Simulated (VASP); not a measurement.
# BaIrCl (P4/nmm) in VASP: single point with PBE

Aim: the single point of BaIrCl with PBE.

All numbers are computed with VASP 6.6.1; they aren't measurements. Logs are shortened: lines on timing, memory, paths and dates and some standing lists are left out, and cuts for length are marked.

### Step 1. The cell of the first run

Symmetry: P4/nmm, No. 129, tetragonal system. Conventional cell: a = 4.632 Å, b = 4.632 Å, c = 7.568 Å, α = 90.00°, β = 90.00°, γ = 90.00°. Within 3.8 Å of Ba (site symmetry 4mm) lie 5 Cl at 2.90 to 3.30 Å and 4 Ir at 3.14 Å. Ir (site symmetry -4m2) has 4 Ba at 3.14 Å and 4 Ir at 3.28 Å and 4 Cl at 3.45 Å within 4.1 Å. Cl (site symmetry 4mm) has 5 Ba at 2.90 to 3.30 Å and 4 Ir at 3.45 Å within 3.8 Å.

### Step 2. Single point, PBE

INCAR reads:

```
SYSTEM = BaIrCl
ALGO = Normal ; EDIFF = 1E-6
ENCUT = 560 ; GGA = PE
GGA_COMPAT = .FALSE. ; ISIF = 2
ISMEAR = 0 ; LASPH = .TRUE.
LCHARG = .FALSE. ; LREAL = .FALSE.
LWAVE = .FALSE. ; NBANDS = 43
NELM = 120 ; PREC = Accurate
SIGMA = 0.0115
```

KPOINTS reads:

```
k-points
0
G
  6 6 4
  0 0 0
```

POSCAR reads:

```
BaIrCl
1.0
    4.6322230000      0.0000000000      0.0000000000
    0.0000000000      4.6322230000      0.0000000000
    0.0000000000      0.0000000000      7.5683460000
Ba Ir Cl
2 2 2
Direct
    0.0000000000      0.5000000000      0.2794556488
    0.5000000000      0.0000000000      0.7205443512
    0.0000000000      0.0000000000      0.0000000000
    0.5000000000      0.5000000000      0.0000000000
    0.0000000000      0.5000000000      0.6626910661
    0.5000000000      0.0000000000      0.3373089339
```

Potentials or basis: VASP PAW PBE potentials, release 64 (Ba_sv, Ir_sv_GW, Cl).

Run with:

```
$ cat potpaw_PBE.64/Ba_sv/POTCAR potpaw_PBE.64/Ir_sv_GW/POTCAR potpaw_PBE.64/Cl/POTCAR > POTCAR
$ mpirun -np 1 vasp_std > vasp.out
```

OUTCAR:

```text
SYSTEM = BaIrCl
   EDIFF = 1E-6
   ENCUT = 560
   GGA = PE
   ISIF = 2
   ISMEAR = 0
   LASPH = .TRUE.
   LREAL = .FALSE.
   NELM = 120
   PREC = Accurate

 ion  position               nearest neighbor table
   1  0.000  0.500  0.279-   5 2.90   4 3.14   3 3.14   3 3.14   4 3.14   6 3.30   6 3.30   6 3.30
                             6 3.30   2 4.68   2 4.68   2 4.68   2 4.68
   2  0.500  0.000  0.721-   6 2.90   4 3.14   3 3.14   4 3.14   3 3.14   5 3.30   5 3.30   5 3.30
                             5 3.30   1 4.68   1 4.68   1 4.68   1 4.68
   3  0.000  0.000  0.000-   1 3.14   2 3.14   1 3.14   2 3.14   4 3.28   4 3.28   4 3.28   4 3.28

   4  0.500  0.500  0.000-   1 3.14   2 3.14   2 3.14   1 3.14   3 3.28   3 3.28   3 3.28   3 3.28

   5  0.000  0.500  0.663-   1 2.90   2 3.30   2 3.30   2 3.30   2 3.30
   6  0.500  0.000  0.337-   2 2.90   1 3.30   1 3.30   1 3.30   1 3.30

  LATTYP: Found a simple tetragonal cell.
 ALAT       =     4.6322230000
 C/A-ratio  =     1.6338475069

  Lattice vectors:

 A1 = (   4.6322230000,   0.0000000000,   0.0000000000)
 A2 = (   0.0000000000,   4.6322230000,   0.0000000000)
 A3 = (   0.0000000000,   0.0000000000,   7.5683460000)

Analysis of symmetry for initial positions (statically):
=====================================================================
 Subroutine PRICEL returns:
 Original cell was already a primitive cell.

 Routine SETGRP: Setting up the symmetry group for a
 simple tetragonal supercell.

 Subroutine GETGRP returns: Found 16 space group operations
 (whereof  8 operations were pure point group operations)
 out of a pool of 16 trial point group operations.

The static configuration has the point symmetry D_2d.
 The point group associated with its full space group is D_4h.

Analysis of symmetry for dynamics (positions and initial velocities):
=====================================================================
 Subroutine PRICEL returns:
 Original cell was already a primitive cell.

 Routine SETGRP: Setting up the symmetry group for a
 simple tetragonal supercell.

 Subroutine GETGRP returns: Found 16 space group operations
 (whereof  8 operations were pure point group operations)
 out of a pool of 16 trial point group operations.

The dynamic configuration has the point symmetry D_2d.
 The point group associated with its full space group is D_4h.

 Subroutine INISYM returns: Found 16 space group operations
 (whereof  8 operations are pure point group operations),
 and found     1 'primitive' translations

----------------------------------------------------------------------------------------

                                     Primitive cell

  volume of cell :     162.3977

  direct lattice vectors                    reciprocal lattice vectors
     4.632223000  0.000000000  0.000000000     0.215879071  0.000000000  0.000000000
     0.000000000  4.632223000  0.000000000     0.000000000  0.215879071  0.000000000
     0.000000000  0.000000000  7.568346000     0.000000000  0.000000000  0.132129266

  length of vectors
     4.632223000  4.632223000  7.568346000     0.215879071  0.215879071  0.132129266

  position of ions in fractional coordinates (direct lattice)
     0.000000000  0.500000000  0.279455649
     0.500000000  0.000000000  0.720544351
     0.000000000  0.000000000  0.000000000
     0.500000000  0.500000000  0.000000000
     0.000000000  0.500000000  0.662691066
     0.500000000  0.000000000  0.337308934

  ion indices of the primitive-cell ions
   primitive index   ion index
                 1           1
                 2           2
                 3           3
                 4           4
                 5           5
                 6           6

----------------------------------------------------------------------------------------

 KPOINTS: k-points

Automatic generation of k-mesh.
 Grid dimensions read from file:
 generate k-points for:    6    6    4

 Generating k-lattice:

  Cartesian coordinates                     Fractional coordinates (reciprocal lattice)
     0.035979845  0.000000000  0.000000000     0.166666667  0.000000000  0.000000000
     0.000000000  0.035979845  0.000000000     0.000000000  0.166666667  0.000000000
     0.000000000  0.000000000  0.033032316     0.000000000  0.000000000  0.250000000

  Length of vectors
     0.035979845  0.035979845  0.033032316

  Shift w.r.t. Gamma in fractional coordinates (k-lattice)
     0.000000000  0.000000000  0.000000000

 Subroutine IBZKPT returns following result:
 ===========================================

 Found     30 irreducible k-points:

 Following reciprocal coordinates:
            Coordinates               Weight
  0.000000  0.000000  0.000000      1.000000
  0.166667  0.000000  0.000000      4.000000
  0.333333  0.000000  0.000000      4.000000
  0.500000  0.000000  0.000000      2.000000
  0.166667  0.166667  0.000000      4.000000
  0.333333  0.166667  0.000000      8.000000
[... 16 lines left out ...]
  0.333333  0.000000  0.500000      4.000000
  0.500000  0.000000  0.500000      2.000000
 [... further k-points ...]
   k-points           NKPTS =     30   k-points in BZ     NKDIM =     30   number of bands    NBANDS=     43
   number of dos      NEDOS =    301   number of ions     NIONS =      6
   total plane-waves  NPLWV =  77760
   dimension x,y,z NGX =    36 NGY =   36 NGZ =   60
   dimension x,y,z NGXF=    72 NGYF=   72 NGZF=  120
   ions per type =               2   2   2
   NGX,Y,Z   is equivalent  to a cutoff of  12.92, 12.92, 13.18 a.u.
   NGXF,Y,Z  is equivalent  to a cutoff of  25.84, 25.84, 26.36 a.u.
 SYSTEM =  BaIrCl
   PREC   = accura    normal or accurate (medium, high low for compatibility)
   ISTART =      0    job   : 0-new  1-cont  2-samecut
   ICHARG =      2    charge: 1-file 2-atom 10-const
   ISPIN  =      1    spin polarized calculation?
   LNONCOLLINEAR =      F non collinear calculations
   LSORBIT =      F    spin-orbit coupling
   LASPH  =      T    aspherical Exc in radial PAW
   ENCUT  =  560.0 eV  41.16 Ry    6.42 a.u.   8.94  8.94 14.60*2*pi/ulx,y,z
   NELM   =    120;   NELMIN=  2; NELMDL= -5     # of ELM steps
   EDIFF  = 0.1E-05   stopping-criterion for ELM
   LREAL  =      F    real-space projection
   EDIFFG = 0.1E-04   stopping-criterion for IOM
   NSW    =      0    number of steps for IOM
   IBRION =     -1    ionic relax: 0-MD 1-quasi-New 2-CG
   NFREE  =      0    steps in history (QN), initial steepest desc. (CG)
   ISIF   =      2    stress and relaxation
   ISYM   =      2    0-nonsym 1-usesym 2-fastsym
   POTIM  = 0.5000    time-step for ionic-motion
   TEBEG  =    0.0;   TEEND  =   0.0 temperature during run
   PSTRESS=    0.0 pullay stress
   NELECT =      68.0000    total number of electrons
   NUPDOWN=      -1.0000    fix difference up-down
   EMIN   =  10.00;   EMAX   =-10.00  energy-range for DOS
   EFERMI =   0.00;   METHOD = LEGACY
   ISMEAR =     0;   SIGMA  =   0.01  broadening in eV -4-tet -1-fermi 0-gaus
   EFERMI_NEDOS =   21; number of points for ismear=-14 and -15
   IALGO  =     38    algorithm
   IMIX   =      4    mixing-type and parameters
     AMIX     =   0.40;   BMIX     =  1.00
     AMIX_MAG =   1.60;   BMIX_MAG =  1.00
  volume/ion in A,a.u.               =      27.07       182.65
  Fermi-wavevector in a.u.,A,eV,Ry     =   1.224760  2.314462 20.409260  1.500038
  Thomas-Fermi vector in A             =   2.359823
   LORBIT       =      0    0 simple, 1 ext, 2 COOP (PROOUT), +10 PAW based schemes
   GGA     = PE    functional components
   LHFCALC =     F    Hartree Fock is set to
   AEXX    =    0.0000 exact exchange contribution
   IVDW    =     0    specifies the selected vdW correction
   LEPSILON=     F    determine dielectric tensor
   LRPA    =     F    only Hartree local field effects (RPA)
 non-spin polarized calculation
 Gauss-broadening in eV      SIGMA  =   0.01
  energy-cutoff  :      560.00
  volume of cell :      162.40
 maximum number of plane-waves:      4926
 NGX is ok and might be reduce to    36

 number of electron      68.0000004 magnetization

 Free energy of the ion-electron system (eV)
  ---------------------------------------------------
  ext. energy  EPLUGINS =         0.00000000
  ---------------------------------------------------
  free energy    TOTEN  =       -27.88293857 eV

  energy without entropy =      -27.88163175  energy(sigma->0) =      -27.88228516

 E-fermi :   3.4373     XC(G=0):  -9.7259

 val. band max:        3.4342617636   @ k =   0.1667   0.0000   0.0000
 cond. band min:       3.4382399133   @ k =   0.3333   0.1667   0.2500
 fundamental gap:      0.0039781497
 Fermi energy:         3.4373238466

 k-point     1 :       0.0000    0.0000    0.0000
  band No.  band energies     occupation
      1     -86.9745      2.00000
      2     -86.9725      2.00000
      3     -43.9746      2.00000
      4     -43.9746      2.00000
      5     -43.9280      2.00000
      6     -43.9280      2.00000
[... 35 lines left out ...]
     42       8.1230      0.00000
     43       8.4486      0.00000

 k-point     2 :       0.1667    0.0000    0.0000
  band No.  band energies     occupation
      1     -86.9747      2.00000
      2     -86.9725      2.00000
      3     -43.9714      2.00000
      4     -43.9713      2.00000
      5     -43.9318      2.00000
      6     -43.9314      2.00000
[... 35 lines left out ...]
     42       8.5033      0.00000
     43       8.9168      0.00000

 k-point     3 :       0.3333    0.0000    0.0000
  band No.  band energies     occupation
      1     -86.9743      2.00000
      2     -86.9730      2.00000
      3     -43.9633      2.00000
      4     -43.9628      2.00000
      5     -43.9405      2.00000
      6     -43.9399      2.00000
[... 35 lines left out ...]
     42       9.0823      0.00000
     43       9.4657      0.00000

 k-point     4 :       0.5000    0.0000    0.0000
  band No.  band energies     occupation
      1     -86.9738      2.00000
      2     -86.9738      2.00000
      3     -43.9520      2.00000
      4     -43.9520      2.00000
      5     -43.9516      2.00000
      6     -43.9516      2.00000
[... 863 lines left out ...]
     42       8.3990      0.00000
     43       8.8825      0.00000

 k-point    23 :       0.3333    0.0000    0.5000
  band No.  band energies     occupation
      1     -86.9743      2.00000
      2     -86.9729      2.00000
      3     -43.9632      2.00000
      4     -43.9628      2.00000
      5     -43.9405      2.00000
      6     -43.9399      2.00000
[... 35 lines left out ...]
     42       9.0208      0.00000
     43       9.1109      0.00000

 k-point    24 :       0.5000    0.0000    0.5000
  band No.  band energies     occupation
      1     -86.9736      2.00000
      2     -86.9736      2.00000
      3     -43.9519      2.00000
      4     -43.9519      2.00000
      5     -43.9513      2.00000
      6     -43.9513      2.00000
[... 35 lines left out ...]
     42       8.8623      0.00000
     43       9.9949      0.00000

 [... further k-points ...]
[... 5 lines left out ...]
  --------------------------------------------------------------------------------------
  -------------------------------------------------------------------------------------
  Total       -6.2338718     -6.2338718     14.0263460      0.0000000      0.0000000     -0.0000000
  in kB      -61.5019030    -61.5019030    138.3806079      0.0000000      0.0000000     -0.0000000
  external PRESSURE =       5.1256006 kB  Pullay stress =       0.0000000 kB

 VOLUME and BASIS-vectors are now :
 -----------------------------------------------------------------------------
  energy-cutoff  :      560.00
  volume of cell :      162.40
      direct lattice vectors                 reciprocal lattice vectors
     4.632223000  0.000000000  0.000000000     0.215879071  0.000000000  0.000000000
     0.000000000  4.632223000  0.000000000     0.000000000  0.215879071  0.000000000
     0.000000000  0.000000000  7.568346000     0.000000000  0.000000000  0.132129266

 POSITION                                       TOTAL-FORCE (eV/Angst)
 -----------------------------------------------------------------------------------
      0.00000      2.31611      2.11502        -0.000000     -0.000000      0.143316
      2.31611      0.00000      5.45333         0.000000      0.000000     -0.143316
      0.00000      0.00000      0.00000         0.000000      0.000000      0.000000
      2.31611      2.31611      0.00000         0.000000     -0.000000      0.000000
      0.00000      2.31611      5.01548         0.000000      0.000000      0.073889
      2.31611      0.00000      2.55287        -0.000000     -0.000000     -0.073889
 -----------------------------------------------------------------------------------
    total drift:                                0.000000      0.000000      0.000000

  FREE ENERGIE OF THE ION-ELECTRON SYSTEM (eV)
  ---------------------------------------------------
  free  energy   TOTEN  =       -27.8829385669 eV

  energy  without entropy=      -27.8816317450  energy(sigma->0) =      -27.88228516
```

Wall time 4.1 min (1 thread of AMD EPYC 7R13 (Zen 3), shared host); peak memory 0.38 GiB.

Results:

```
Free energy            : -27.8829 eV
Pressure               : 0.5 GPa
Largest force          : 0.143 eV/Å
Band gap on the k mesh : zero (bands 34 and 35 overlap by 0.56 eV)
```

Forces in eV/Å, atoms in the order of the input:
```
Ba   0.000  0.000  0.143
Ba   0.000  0.000 -0.143
Ir   0.000  0.000  0.000
Ir   0.000  0.000  0.000
Cl   0.000  0.000  0.074
Cl   0.000  0.000 -0.074
```

Levels at points of the mesh, in eV from the Fermi level:
```
           k point  band 31  band 32  band 33  band 34  band 35  band 36  band 37  band 38
(0.00, 0.00, 0.00)    -0.69     0.08     0.08     0.34     1.12     2.41     2.54     2.54
(0.50, 0.00, 0.00)    -0.41    -0.41    -0.36    -0.36    -0.21    -0.21     4.08     4.08
(0.50, 0.50, 0.00)    -0.41    -0.41    -0.01    -0.01     1.83     1.83     1.84     1.84
(0.00, 0.00, 0.50)    -0.29     0.02     0.02     0.33     1.12     1.65     2.16     2.91
(0.50, 0.00, 0.50)    -0.56    -0.56    -0.45    -0.45    -0.08    -0.08     3.86     3.86
(0.50, 0.50, 0.50)    -0.16    -0.16    -0.01    -0.01     1.98     1.98     2.70     2.70
```

Caveat: the stress differs along the axes, from -6 to 14 GPa; spin-orbit coupling is left out, which moves the levels of the heavy elements.
